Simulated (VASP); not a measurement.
# K (P4/mmm) in VASP: notebook

K is run at these levels: r2SCAN; tasks: single point.

Everything below comes from runs of VASP 6.6.1. Logs are shortened: lines on timing, memory, paths and dates and some standing lists are left out, and cuts for length are marked.

## Step 1: The cell of the first run

It takes space group P4/mmm (No. 123, tetragonal). Conventional cell: a = 4.095 Å, b = 4.095 Å, c = 4.526 Å, α = 90.00°, β = 90.00°, γ = 90.00°. K (site symmetry 4/mmm) has 6 K at 4.09 to 4.53 Å within 5.4 Å.

## Step 2: Single point, r2SCAN (strain -0.050 along x and y, +0.050 along z)

Contents of POSCAR:

```
K
1.0
    4.0949175155      0.0000000000      0.0000000000
    0.0000000000      4.0949175155      0.0000000000
    0.0000000000      0.0000000000      4.5259614645
K
1
Direct
    0.0000000000      0.0000000000      0.0000000000
```

Contents of INCAR.step1:

```
SYSTEM = K
  PREC = Accurate
  ENCUT = 520
  ISMEAR = 0
  SIGMA = 0.15
  LREAL = .FALSE.
  LASPH = .TRUE.
  NELM = 60
  NBANDS = 10
  GGA = PE
  ALGO = Normal
  EDIFF = 1E-4
  LWAVE = .TRUE.
  LCHARG = .FALSE.
```

Contents of INCAR.step2:

```
SYSTEM = K
  PREC = Accurate
  ENCUT = 520
  EDIFF = 1E-6
  ISMEAR = 0
  SIGMA = 0.15
  LREAL = .FALSE.
  LASPH = .TRUE.
  NELM = 60
  ALGO = Normal
  ISIF = 2
  LWAVE = .FALSE.
  LCHARG = .FALSE.
  METAGGA = R2SCAN
  LMIXTAU = .TRUE.
  NBANDS = 10
  ISTART = 1
```

Contents of KPOINTS:

```
regular mesh
0
G
  12 12 12
  0 0 0
```

Potentials or basis: VASP PAW PBE potentials, release 64 (K_sv).

Run with:

```bash
$ cat potpaw_PBE.64/K_sv/POTCAR > POTCAR
$ cp INCAR.step1 INCAR
$ mpirun -np 1 vasp_std > vasp.out
$ cp INCAR.step2 INCAR
$ mpirun -np 1 vasp_std > vasp.out
```

OUTCAR:

```text
SYSTEM = K
   PREC = Accurate
   ENCUT = 520
   EDIFF = 1E-6
   ISMEAR = 0
   LREAL = .FALSE.
   LASPH = .TRUE.
   NELM = 60
   ISIF = 2
   METAGGA = R2SCAN
   ISTART = 1

 ion  position               nearest neighbor table
   1  0.000  0.000  0.000-

  LATTYP: Found a simple tetragonal cell.
 ALAT       =     4.0949175155
 C/A-ratio  =     1.1052631579

  Lattice vectors:

 A1 = (   4.0949175155,   0.0000000000,   0.0000000000)
 A2 = (   0.0000000000,   4.0949175155,   0.0000000000)
 A3 = (   0.0000000000,   0.0000000000,   4.5259614645)

Analysis of symmetry for initial positions (statically):
=====================================================================
 Subroutine PRICEL returns:
 Original cell was already a primitive cell.

 Routine SETGRP: Setting up the symmetry group for a
 simple tetragonal supercell.

 Subroutine GETGRP returns: Found 16 space group operations
 (whereof 16 operations were pure point group operations)
 out of a pool of 16 trial point group operations.

The static configuration has the point symmetry D_4h.

Analysis of symmetry for dynamics (positions and initial velocities):
=====================================================================
 Subroutine PRICEL returns:
 Original cell was already a primitive cell.

 Routine SETGRP: Setting up the symmetry group for a
 simple tetragonal supercell.

 Subroutine GETGRP returns: Found 16 space group operations
 (whereof 16 operations were pure point group operations)
 out of a pool of 16 trial point group operations.

The dynamic configuration has the point symmetry D_4h.

 Subroutine INISYM returns: Found 16 space group operations
 (whereof 16 operations are pure point group operations),
 and found     1 'primitive' translations

----------------------------------------------------------------------------------------

                                     Primitive cell

  volume of cell :      75.8929

  direct lattice vectors                    reciprocal lattice vectors
     4.094917515  0.000000000  0.000000000     0.244205163  0.000000000  0.000000000
     0.000000000  4.094917515  0.000000000     0.000000000  0.244205163  0.000000000
     0.000000000  0.000000000  4.525961464     0.000000000  0.000000000  0.220947529

  length of vectors
     4.094917515  4.094917515  4.525961464     0.244205163  0.244205163  0.220947529

  position of ions in fractional coordinates (direct lattice)
     0.000000000  0.000000000  0.000000000

  ion indices of the primitive-cell ions
   primitive index   ion index
                 1           1

----------------------------------------------------------------------------------------

 KPOINTS: regular mesh

Automatic generation of k-mesh.
 Grid dimensions read from file:
 generate k-points for:   12   12   12

 Generating k-lattice:

  Cartesian coordinates                     Fractional coordinates (reciprocal lattice)
     0.020350430  0.000000000  0.000000000     0.083333333  0.000000000  0.000000000
     0.000000000  0.020350430  0.000000000     0.000000000  0.083333333  0.000000000
     0.000000000  0.000000000  0.018412294     0.000000000  0.000000000  0.083333333

  Length of vectors
     0.020350430  0.020350430  0.018412294

  Shift w.r.t. Gamma in fractional coordinates (k-lattice)
     0.000000000  0.000000000  0.000000000

 Subroutine IBZKPT returns following result:
 ===========================================

 Found    196 irreducible k-points:

 Following reciprocal coordinates:
            Coordinates               Weight
  0.000000  0.000000  0.000000      1.000000
  0.083333  0.000000  0.000000      4.000000
  0.166667  0.000000  0.000000      4.000000
  0.250000  0.000000  0.000000      4.000000
  0.333333  0.000000  0.000000      4.000000
  0.416667  0.000000  0.000000      4.000000
[... 16 lines left out ...]
  0.333333  0.333333  0.000000      4.000000
  0.416667  0.333333  0.000000      8.000000
 [... further k-points ...]
   k-points           NKPTS =    196   k-points in BZ     NKDIM =    196   number of bands    NBANDS=     10
   number of dos      NEDOS =    301   number of ions     NIONS =      1
   total plane-waves  NPLWV =  32400
   dimension x,y,z NGX =    30 NGY =   30 NGZ =   36
   dimension x,y,z NGXF=    60 NGYF=   60 NGZF=   72
   ions per type =               1
   NGX,Y,Z   is equivalent  to a cutoff of  12.18, 12.18, 13.22 a.u.
   NGXF,Y,Z  is equivalent  to a cutoff of  24.36, 24.36, 26.45 a.u.
 SYSTEM =  K
   PREC   = accura    normal or accurate (medium, high low for compatibility)
   ISTART =      1    job   : 0-new  1-cont  2-samecut
   ICHARG =      0    charge: 1-file 2-atom 10-const
   ISPIN  =      1    spin polarized calculation?
   LNONCOLLINEAR =      F non collinear calculations
   LSORBIT =      F    spin-orbit coupling
   LASPH  =      T    aspherical Exc in radial PAW
   ENCUT  =  520.0 eV  38.22 Ry    6.18 a.u.   7.61  7.61  8.42*2*pi/ulx,y,z
   NELM   =     60;   NELMIN=  2; NELMDL=  0     # of ELM steps
   EDIFF  = 0.1E-05   stopping-criterion for ELM
   LREAL  =      F    real-space projection
   EDIFFG = 0.1E-04   stopping-criterion for IOM
   NSW    =      0    number of steps for IOM
   IBRION =     -1    ionic relax: 0-MD 1-quasi-New 2-CG
   NFREE  =      0    steps in history (QN), initial steepest desc. (CG)
   ISIF   =      2    stress and relaxation
   ISYM   =      2    0-nonsym 1-usesym 2-fastsym
   POTIM  = 0.5000    time-step for ionic-motion
   TEBEG  =    0.0;   TEEND  =   0.0 temperature during run
   PSTRESS=    0.0 pullay stress
   NELECT =       9.0000    total number of electrons
   NUPDOWN=      -1.0000    fix difference up-down
   EMIN   =  10.00;   EMAX   =-10.00  energy-range for DOS
   EFERMI =   0.00;   METHOD = LEGACY
   ISMEAR =     0;   SIGMA  =   0.15  broadening in eV -4-tet -1-fermi 0-gaus
   EFERMI_NEDOS =   21; number of points for ismear=-14 and -15
   IALGO  =     38    algorithm
   IMIX   =      4    mixing-type and parameters
     AMIX     =   0.40;   BMIX     =  1.00
     AMIX_MAG =   1.60;   BMIX_MAG =  1.00
  volume/ion in A,a.u.               =      75.89       512.15
  Fermi-wavevector in a.u.,A,eV,Ry     =   0.804307  1.519920  8.801745  0.646910
  Thomas-Fermi vector in A             =   1.912339
   LORBIT       =      0    0 simple, 1 ext, 2 COOP (PROOUT), +10 PAW based schemes
   METAGGA = R2SCAN    functional components
   LHFCALC =     F    Hartree Fock is set to
   AEXX    =    0.0000 exact exchange contribution
   IVDW    =     0    specifies the selected vdW correction
   LEPSILON=     F    determine dielectric tensor
   LRPA    =     F    only Hartree local field effects (RPA)
 non-spin polarized calculation
 Gauss-broadening in eV      SIGMA  =   0.15
  energy-cutoff  :      520.00
  volume of cell :       75.89
 maximum number of plane-waves:      2069
   NGX = 15   NGY = 15   NGZ = 17

 number of electron       9.0000001 magnetization

 Free energy of the ion-electron system (eV)
  ---------------------------------------------------
  ext. energy  EPLUGINS =         0.00000000
  ---------------------------------------------------
  free energy    TOTEN  =        -5.88825040 eV

  energy without entropy =       -5.87969589  energy(sigma->0) =       -5.88397315

 E-fermi :  -0.0978     XC(G=0):  -5.8144

 val. band max:       -0.1022552068   @ k =   0.4167   0.0000   0.2500
 cond. band min:      -0.0936062541   @ k =   0.3333   0.3333   0.0833
 fundamental gap:      0.0086489527
 Fermi energy:        -0.0977966293

 k-point     1 :       0.0000    0.0000    0.0000
  band No.  band energies     occupation
      1     -34.0158      2.00000
      2     -16.6760      2.00000
      3     -16.6693      2.00000
      4     -16.6693      2.00000
      5      -2.3484      2.00000
      6       2.8973      0.00000
      7       3.2414      0.00000
      8       5.8712      0.00000
      9       6.5721      0.00000
     10       6.5721      0.00000

 k-point     2 :       0.0833    0.0000    0.0000
  band No.  band energies     occupation
      1     -34.0152      2.00000
      2     -16.6782      2.00000
      3     -16.6752      2.00000
      4     -16.6685      2.00000
      5      -2.2718      2.00000
      6       2.9294      0.00000
      7       3.2162      0.00000
      8       5.6417      0.00000
      9       6.5840      0.00000
     10       6.5849      0.00000

 k-point     3 :       0.1667    0.0000    0.0000
  band No.  band energies     occupation
      1     -34.0138      2.00000
      2     -16.7025      2.00000
      3     -16.6728      2.00000
      4     -16.6664      2.00000
      5      -2.0446      2.00000
      6       2.8995      0.00000
      7       3.1861      0.00000
      8       5.2714      0.00000
      9       6.1501      0.00000
     10       6.5563      0.00000

 k-point     4 :       0.2500    0.0000    0.0000
  band No.  band energies     occupation
      1     -34.0119      2.00000
      2     -16.7354      2.00000
      3     -16.6696      2.00000
      4     -16.6635      2.00000
      5      -1.6748      2.00000
      6       2.4678      0.00000
      7       3.3430      0.00000
      8       4.9341      0.00000
      9       5.7648      0.00000
     10       6.3725      0.00000
[... 222 lines left out ...]
 k-point    22 :       0.5000    0.2500    0.0000
  band No.  band energies     occupation
      1     -34.0042      2.00000
      2     -16.7910      2.00000
      3     -16.7202      2.00000
      4     -16.6570      2.00000
      5       0.4554      0.00000
      6       0.9441      0.00000
      7       3.8623      0.00000
      8       4.0113      0.00000
      9       4.7503      0.00000
     10       5.7141      0.00000

 k-point    23 :       0.3333    0.3333    0.0000
  band No.  band energies     occupation
      1     -34.0042      2.00000
      2     -16.7568      2.00000
      3     -16.7537      2.00000
      4     -16.6570      2.00000
      5      -0.1433      1.33203
      6       2.3611      0.00000
      7       2.7917      0.00000
      8       4.3762      0.00000
      9       4.9871      0.00000
     10       5.4254      0.00000

 k-point    24 :       0.4167    0.3333    0.0000
  band No.  band energies     occupation
      1     -34.0028      2.00000
      2     -16.7781      2.00000
      3     -16.7522      2.00000
      4     -16.6547      2.00000
      5       0.3536      0.00002
      6       1.8506      0.00000
      7       3.0390      0.00000
      8       4.0787      0.00000
      9       4.9596      0.00000
     10       5.3786      0.00000

 [... further k-points ...]

------------------------ aborting loop because EDIFF is reached ----------------------------------------

  FORCE on cell =-STRESS in cart. coord.  units (eV):
  Direction    XX          YY          ZZ          XY          YZ          ZX
  --------------------------------------------------------------------------------------
  -------------------------------------------------------------------------------------
  Total        0.2498887      0.2498887     -0.2581243      0.0000000     -0.0000000      0.0000000
  in kB        5.2754073      5.2754073     -5.4492703      0.0000000     -0.0000000      0.0000000
  external PRESSURE =       1.7005147 kB  Pullay stress =       0.0000000 kB

 VOLUME and BASIS-vectors are now :
 -----------------------------------------------------------------------------
  energy-cutoff  :      520.00
  volume of cell :       75.89
      direct lattice vectors                 reciprocal lattice vectors
     4.094917515  0.000000000  0.000000000     0.244205163  0.000000000  0.000000000
     0.000000000  4.094917515  0.000000000     0.000000000  0.244205163  0.000000000
     0.000000000  0.000000000  4.525961464     0.000000000  0.000000000  0.220947529

 POSITION                                       TOTAL-FORCE (eV/Angst)
 -----------------------------------------------------------------------------------
      0.00000      0.00000      0.00000         0.000000      0.000000      0.000000
 -----------------------------------------------------------------------------------
    total drift:                                0.000000      0.000000      0.000000

  FREE ENERGIE OF THE ION-ELECTRON SYSTEM (eV)
  ---------------------------------------------------
  free  energy   TOTEN  =        -5.8882504049 eV

  energy  without entropy=       -5.8796958938  energy(sigma->0) =       -5.88397315
```

Run time: 3.7 min. Hardware: 1 thread of Intel Xeon 6975P-C (Granite Rapids), shared host; peak memory 0.28 GiB.

What came out:

```yaml
Free_energy: -5.8883 eV
Pressure: 0.2 GPa
Band_gap_on_the_k_mesh: zero (an odd number of electrons rules out a gap without spin polarisation)
```

Stress tensor (GPa, compression positive):
```
 0.53  0.00  0.00
 0.00  0.53  0.00
 0.00  0.00 -0.54
```

Caveat: the cell differs from its parent crystal (strain -0.050 along x and y, +0.050 along z); the PAW data sets were made with another functional, which shifts forces and pressure a little.

## Step 3: Single point, r2SCAN (strain +0.050 along x and y, -0.050 along z)

Contents of POSCAR:

```
K
1.0
    4.5259614645      0.0000000000      0.0000000000
    0.0000000000      4.5259614645      0.0000000000
    0.0000000000      0.0000000000      4.0949175155
K
1
Direct
    0.0000000000      0.0000000000      0.0000000000
```

Contents of INCAR.step1:

```
PREC = Accurate
ENCUT = 520
ISMEAR = 0
SIGMA = 0.15
LREAL = False
LASPH = True
NELM = 80
NBANDS = 10
GGA = PE
ALGO = Normal
EDIFF = 1E-4
LWAVE = True
LCHARG = False
```

Contents of INCAR.step2:

```
PREC = Accurate
ENCUT = 520
EDIFF = 1E-7
ISMEAR = 0
SIGMA = 0.15
LREAL = False
LASPH = True
NELM = 80
ALGO = Normal
ISIF = 2
LWAVE = False
LCHARG = False
METAGGA = R2SCAN
LMIXTAU = True
NBANDS = 10
ISTART = 1
```

Contents of KPOINTS:

```
regular mesh
0
Gamma
  12 12 12
```

Potentials or basis: VASP PAW PBE potentials, release 64 (K_sv).

Run with:

```bash
$ cat potpaw_PBE.64/K_sv/POTCAR > POTCAR
$ cp INCAR.step1 INCAR
$ mpirun -np 1 vasp_std > vasp.out
$ cp INCAR.step2 INCAR
$ mpirun -np 1 vasp_std > vasp.out
```

It took 4 min on 1 thread of Intel Xeon 6975P-C (Granite Rapids), shared host; peak memory 0.3 GiB.

It converged, with:

```yaml
Free_energy: -5.8887 eV
Pressure: -0.1 GPa
Band_gap_on_the_k_mesh: zero (an odd number of electrons rules out a gap without spin polarisation)
```

Stress tensor (GPa, compression positive):
```
-0.44  0.00  0.00
 0.00 -0.44  0.00
 0.00  0.00  0.53
```

Levels at points of the mesh, in eV from the Fermi level:
```tsv
k point	band 1	band 2	band 3	band 4	band 5	band 6	band 7	band 8
(0.00, 0.00, 0.00)	-33.97	-16.64	-16.64	-16.63	-2.13	3.01	3.28	6.12
(0.50, 0.00, 0.00)	-33.97	-16.69	-16.63	-16.63	-0.07	-0.05	3.75	4.80
(0.50, 0.50, 0.00)	-33.96	-16.68	-16.68	-16.62	1.12	1.90	1.90	2.10
(0.00, 0.00, 0.50)	-33.96	-16.76	-16.62	-16.62	0.33	0.45	3.99	4.65
(0.50, 0.00, 0.50)	-33.96	-16.75	-16.67	-16.62	1.24	2.32	2.47	2.59
(0.50, 0.50, 0.50)	-33.96	-16.74	-16.66	-16.66	2.34	2.34	2.78	4.47
```

Caveat: the cell differs from its parent crystal (strain +0.050 along x and y, -0.050 along z); the PAW data sets were made with another functional, which shifts forces and pressure a little.
